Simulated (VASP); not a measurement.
# InSb (P4/mmm) in VASP: single point with PBEsol

Aim: the single point of InSb with PBEsol.

Everything below comes from runs of VASP 6.6.1. Logs are shortened: lines on timing, memory, paths and dates and some standing lists are left out, and cuts for length are marked.

**1. The cell of the first run**

The structure is tetragonal, space group P4/mmm (No. 123). Conventional cell: a = 3.950 Å, b = 3.950 Å, c = 3.808 Å, α = 90.00°, β = 90.00°, γ = 90.00°. Within 4.4 Å of In (site symmetry 4/mmm) lie 8 Sb at 3.38 Å and 6 In at 3.81 to 3.95 Å. Sb (site symmetry 4/mmm) has 8 In at 3.38 Å and 6 Sb at 3.81 to 3.95 Å within 4.4 Å.

**2. Single point, PBEsol (strain +0.0375 x Voigt [1, 1, 0, 0, 0, 0])**

INCAR

```
ALGO     = Normal         # electronic algorithm
EDIFF    = 1E-6           # SCF threshold, eV
ENCUT    = 520            # plane-wave cutoff, eV
GGA      = PS             # functional
ISIF     = 2              # what is computed and relaxed
ISMEAR   = 0              # smearing method
LASPH    = True           # aspherical terms in the spheres
LCHARG   = False          # write CHGCAR
LREAL    = False          # projectors in reciprocal space
LWAVE    = False          # write WAVECAR
NBANDS   = 16             # bands
NELM     = 100            # most SCF steps
PREC     = Accurate       # precision mode
SIGMA    = 0.15           # smearing width, eV
```

KPOINTS

```
k-points
0
Gamma
  12 12 12
```

POSCAR

```
InSb
1.0
    3.9504389500      0.0000000000      0.0000000000
    0.0000000000      3.9504389500      0.0000000000
    0.0000000000      0.0000000000      3.8076520000
In Sb
1 1
Direct
    0.0000000000      0.0000000000      0.0000000000
    0.5000000000      0.5000000000      0.5000000000
```

Potentials or basis: VASP PAW PBE potentials, release 64 (In_d, Sb).

Run with:

```bash
cat potpaw_PBE.64/In_d/POTCAR potpaw_PBE.64/Sb/POTCAR > POTCAR
mpirun -np 1 vasp_std > vasp.out
```

OUTCAR:

```text
EDIFF = 1E-6
   ENCUT = 520
   GGA = PS
   ISIF = 2
   ISMEAR = 0
   LASPH = True
   LREAL = False
   NELM = 100
   PREC = Accurate

 ion  position               nearest neighbor table
   1  0.000  0.000  0.000-   2 3.38   2 3.38   2 3.38   2 3.38   2 3.38   2 3.38   2 3.38   2 3.38

   2  0.500  0.500  0.500-   1 3.38   1 3.38   1 3.38   1 3.38   1 3.38   1 3.38   1 3.38   1 3.38

  LATTYP: Found a simple tetragonal cell.
 ALAT       =     3.9504389500
 C/A-ratio  =     0.9638554217

  Lattice vectors:

 A1 = (   3.9504389500,   0.0000000000,   0.0000000000)
 A2 = (   0.0000000000,   3.9504389500,   0.0000000000)
 A3 = (   0.0000000000,   0.0000000000,   3.8076520000)

Analysis of symmetry for initial positions (statically):
=====================================================================
 Subroutine PRICEL returns:
 Original cell was already a primitive cell.

 Routine SETGRP: Setting up the symmetry group for a
 simple tetragonal supercell.

 Subroutine GETGRP returns: Found 16 space group operations
 (whereof 16 operations were pure point group operations)
 out of a pool of 16 trial point group operations.

The static configuration has the point symmetry D_4h.

Analysis of symmetry for dynamics (positions and initial velocities):
=====================================================================
 Subroutine PRICEL returns:
 Original cell was already a primitive cell.

 Routine SETGRP: Setting up the symmetry group for a
 simple tetragonal supercell.

 Subroutine GETGRP returns: Found 16 space group operations
 (whereof 16 operations were pure point group operations)
 out of a pool of 16 trial point group operations.

The dynamic configuration has the point symmetry D_4h.

 Subroutine INISYM returns: Found 16 space group operations
 (whereof 16 operations are pure point group operations),
 and found     1 'primitive' translations

----------------------------------------------------------------------------------------

                                     Primitive cell

  volume of cell :      59.4221

  direct lattice vectors                    reciprocal lattice vectors
     3.950438950  0.000000000  0.000000000     0.253136427  0.000000000  0.000000000
     0.000000000  3.950438950  0.000000000     0.000000000  0.253136427  0.000000000
     0.000000000  0.000000000  3.807652000     0.000000000  0.000000000  0.262629043

  length of vectors
     3.950438950  3.950438950  3.807652000     0.253136427  0.253136427  0.262629043

  position of ions in fractional coordinates (direct lattice)
     0.000000000  0.000000000  0.000000000
     0.500000000  0.500000000  0.500000000

  ion indices of the primitive-cell ions
   primitive index   ion index
                 1           1
                 2           2

----------------------------------------------------------------------------------------

 KPOINTS: k-points

Automatic generation of k-mesh.
 Grid dimensions read from file:
 generate k-points for:   12   12   12

 Generating k-lattice:

  Cartesian coordinates                     Fractional coordinates (reciprocal lattice)
     0.021094702  0.000000000  0.000000000     0.083333333  0.000000000  0.000000000
     0.000000000  0.021094702  0.000000000     0.000000000  0.083333333  0.000000000
     0.000000000  0.000000000  0.021885754     0.000000000  0.000000000  0.083333333

  Length of vectors
     0.021094702  0.021094702  0.021885754

  Shift w.r.t. Gamma in fractional coordinates (k-lattice)
     0.000000000  0.000000000  0.000000000

 Subroutine IBZKPT returns following result:
 ===========================================

 Found    196 irreducible k-points:

 Following reciprocal coordinates:
            Coordinates               Weight
  0.000000  0.000000  0.000000      1.000000
  0.083333  0.000000  0.000000      4.000000
  0.166667  0.000000  0.000000      4.000000
  0.250000  0.000000  0.000000      4.000000
  0.333333  0.000000  0.000000      4.000000
  0.416667  0.000000  0.000000      4.000000
[... 16 lines left out ...]
  0.333333  0.333333  0.000000      4.000000
  0.416667  0.333333  0.000000      8.000000
 [... further k-points ...]
   k-points           NKPTS =    196   k-points in BZ     NKDIM =    196   number of bands    NBANDS=     16
   number of dos      NEDOS =    301   number of ions     NIONS =      2
   total plane-waves  NPLWV =  25200
   dimension x,y,z NGX =    30 NGY =   30 NGZ =   28
   dimension x,y,z NGXF=    60 NGYF=   60 NGZF=   56
   ions per type =               1   1
   NGX,Y,Z   is equivalent  to a cutoff of  12.62, 12.62, 12.23 a.u.
   NGXF,Y,Z  is equivalent  to a cutoff of  25.25, 25.25, 24.45 a.u.
 SYSTEM =  unknown system
   PREC   = accura    normal or accurate (medium, high low for compatibility)
   ISTART =      0    job   : 0-new  1-cont  2-samecut
   ICHARG =      2    charge: 1-file 2-atom 10-const
   ISPIN  =      1    spin polarized calculation?
   LNONCOLLINEAR =      F non collinear calculations
   LSORBIT =      F    spin-orbit coupling
   LASPH  =      T    aspherical Exc in radial PAW
   ENCUT  =  520.0 eV  38.22 Ry    6.18 a.u.   7.35  7.35  7.08*2*pi/ulx,y,z
   NELM   =    100;   NELMIN=  2; NELMDL= -5     # of ELM steps
   EDIFF  = 0.1E-05   stopping-criterion for ELM
   LREAL  =      F    real-space projection
   EDIFFG = 0.1E-04   stopping-criterion for IOM
   NSW    =      0    number of steps for IOM
   IBRION =     -1    ionic relax: 0-MD 1-quasi-New 2-CG
   NFREE  =      0    steps in history (QN), initial steepest desc. (CG)
   ISIF   =      2    stress and relaxation
   ISYM   =      2    0-nonsym 1-usesym 2-fastsym
   POTIM  = 0.5000    time-step for ionic-motion
   TEBEG  =    0.0;   TEEND  =   0.0 temperature during run
   PSTRESS=    0.0 pullay stress
   NELECT =      18.0000    total number of electrons
   NUPDOWN=      -1.0000    fix difference up-down
   EMIN   =  10.00;   EMAX   =-10.00  energy-range for DOS
   EFERMI =   0.00;   METHOD = LEGACY
   ISMEAR =     0;   SIGMA  =   0.15  broadening in eV -4-tet -1-fermi 0-gaus
   EFERMI_NEDOS =   21; number of points for ismear=-14 and -15
   IALGO  =     38    algorithm
   IMIX   =      4    mixing-type and parameters
     AMIX     =   0.40;   BMIX     =  1.00
     AMIX_MAG =   1.60;   BMIX_MAG =  1.00
  volume/ion in A,a.u.               =      29.71       200.50
  Fermi-wavevector in a.u.,A,eV,Ry     =   1.099469  2.077695 16.447161  1.208832
  Thomas-Fermi vector in A             =   2.235864
   LORBIT       =      0    0 simple, 1 ext, 2 COOP (PROOUT), +10 PAW based schemes
   GGA     = PS    functional components
   LHFCALC =     F    Hartree Fock is set to
   AEXX    =    0.0000 exact exchange contribution
   IVDW    =     0    specifies the selected vdW correction
   LEPSILON=     F    determine dielectric tensor
   LRPA    =     F    only Hartree local field effects (RPA)
 non-spin polarized calculation
 Gauss-broadening in eV      SIGMA  =   0.15
  energy-cutoff  :      520.00
  volume of cell :       59.42
 maximum number of plane-waves:      1622
 NGX is ok and might be reduce to    30

 number of electron      18.0000001 magnetization

 Free energy of the ion-electron system (eV)
  ---------------------------------------------------
  ext. energy  EPLUGINS =         0.00000000
  ---------------------------------------------------
  free energy    TOTEN  =        -7.25329377 eV

  energy without entropy =       -7.24117232  energy(sigma->0) =       -7.24723304

 E-fermi :   6.4195     XC(G=0):  -9.8606

 val. band max:        6.4093695423   @ k =   0.5000   0.2500   0.1667
 cond. band min:       6.4247332199   @ k =   0.0833   0.0833   0.0000
 fundamental gap:      0.0153636776
 Fermi energy:         6.4194776984

 k-point     1 :       0.0000    0.0000    0.0000
  band No.  band energies     occupation
      1      -7.9117      2.00000
      2      -7.8934      2.00000
      3      -7.8206      2.00000
      4      -7.8162      2.00000
      5      -7.8162      2.00000
      6      -4.4101      2.00000
[... 8 lines left out ...]
     15      14.2026      0.00000
     16      17.7667      0.00000

 k-point     2 :       0.0833    0.0000    0.0000
  band No.  band energies     occupation
      1      -7.9105      2.00000
      2      -7.8895      2.00000
      3      -7.8228      2.00000
      4      -7.8182      2.00000
      5      -7.8161      2.00000
      6      -4.3523      2.00000
[... 8 lines left out ...]
     15      13.9361      0.00000
     16      17.6147      0.00000

 k-point     3 :       0.1667    0.0000    0.0000
  band No.  band energies     occupation
      1      -7.9082      2.00000
      2      -7.8778      2.00000
      3      -7.8287      2.00000
      4      -7.8236      2.00000
      5      -7.8158      2.00000
      6      -4.1823      2.00000
[... 8 lines left out ...]
     15      13.2516      0.00000
     16      16.5419      0.00000

 k-point     4 :       0.2500    0.0000    0.0000
  band No.  band energies     occupation
      1      -7.9062      2.00000
      2      -7.8609      2.00000
      3      -7.8368      2.00000
      4      -7.8310      2.00000
      5      -7.8154      2.00000
      6      -3.9122      2.00000
[... 8 lines left out ...]
     15      13.7216      0.00000
     16      15.4830      0.00000
[... 324 lines left out ...]
 k-point    22 :       0.5000    0.2500    0.0000
  band No.  band energies     occupation
      1      -7.8901      2.00000
      2      -7.8839      2.00000
      3      -7.8419      2.00000
      4      -7.8263      2.00000
      5      -7.8036      2.00000
      6      -2.6411      2.00000
[... 8 lines left out ...]
     15      16.1742      0.00000
     16      16.2037      0.00000

 k-point    23 :       0.3333    0.3333    0.0000
  band No.  band energies     occupation
      1      -7.8930      2.00000
      2      -7.8813      2.00000
      3      -7.8349      2.00000
      4      -7.8326      2.00000
      5      -7.8055      2.00000
      6      -2.7730      2.00000
[... 8 lines left out ...]
     15      15.3110      0.00000
     16      15.8404      0.00000

 k-point    24 :       0.4167    0.3333    0.0000
  band No.  band energies     occupation
      1      -7.9040      2.00000
      2      -7.8782      2.00000
      3      -7.8384      2.00000
      4      -7.8325      2.00000
      5      -7.7938      2.00000
      6      -2.4849      2.00000
[... 8 lines left out ...]
     15      15.3052      0.00000
     16      16.2033      0.00000

 [... further k-points ...]

------------------------ aborting loop because EDIFF is reached ----------------------------------------

  FORCE on cell =-STRESS in cart. coord.  units (eV):
  Direction    XX          YY          ZZ          XY          YZ          ZX
  --------------------------------------------------------------------------------------
  -------------------------------------------------------------------------------------
  Total       -1.9558607     -1.9558607     -2.1368991      0.0000000     -0.0000000      0.0000000
  in kB      -52.7351942    -52.7351942    -57.6164704      0.0000000     -0.0000000      0.0000000
  external PRESSURE =     -54.3622863 kB  Pullay stress =       0.0000000 kB

 VOLUME and BASIS-vectors are now :
 -----------------------------------------------------------------------------
  energy-cutoff  :      520.00
  volume of cell :       59.42
      direct lattice vectors                 reciprocal lattice vectors
     3.950438950  0.000000000  0.000000000     0.253136427  0.000000000  0.000000000
     0.000000000  3.950438950  0.000000000     0.000000000  0.253136427  0.000000000
     0.000000000  0.000000000  3.807652000     0.000000000  0.000000000  0.262629043

 POSITION                                       TOTAL-FORCE (eV/Angst)
 -----------------------------------------------------------------------------------
      0.00000      0.00000      0.00000         0.000000      0.000000      0.000000
      1.97522      1.97522      1.90383         0.000000      0.000000      0.000000
 -----------------------------------------------------------------------------------
    total drift:                                0.000000     -0.000000     -0.000000

  FREE ENERGIE OF THE ION-ELECTRON SYSTEM (eV)
  ---------------------------------------------------
  free  energy   TOTEN  =        -7.2532937667 eV

  energy  without entropy=       -7.2411723210  energy(sigma->0) =       -7.24723304
```

Wall time 53 s (1 thread of Intel Xeon 6975P-C (Granite Rapids), shared host); peak memory 0.31 GiB.

What came out:

- Free energy: -7.2533 eV
- Pressure: -5.4 GPa
- Band gap on the k mesh: zero (bands 9 and 10 overlap by 3.26 eV)

Stress tensor (GPa, compression positive):
```
-5.27  0.00  0.00
 0.00 -5.27  0.00
 0.00  0.00 -5.76
```

Levels at points of the mesh, in eV from the Fermi level:
```csv
k point,band 7,band 8,band 9,band 10,band 11,band 12
"(0.00, 0.00, 0.00)",-2.54,-0.72,-0.72,-0.13,4.00,4.33
"(0.50, 0.00, 0.00)",-6.64,0.90,1.40,2.03,2.18,3.47
"(0.50, 0.50, 0.00)",-4.26,-3.97,-3.97,1.94,5.65,5.77
"(0.00, 0.00, 0.50)",-6.48,1.04,1.04,1.73,1.86,3.64
"(0.50, 0.00, 0.50)",-4.02,-3.94,-3.84,1.60,5.18,5.18
"(0.50, 0.50, 0.50)",-2.53,-2.06,-1.81,-1.81,-0.26,-0.12
```

Caveat: the cell differs from its parent crystal (strain +0.0375 x Voigt [1, 1, 0, 0, 0, 0]); the cell stands under tension; the PAW data sets were made with another functional, which shifts forces and pressure a little; spin-orbit coupling is left out, which moves the levels of the heavy elements.
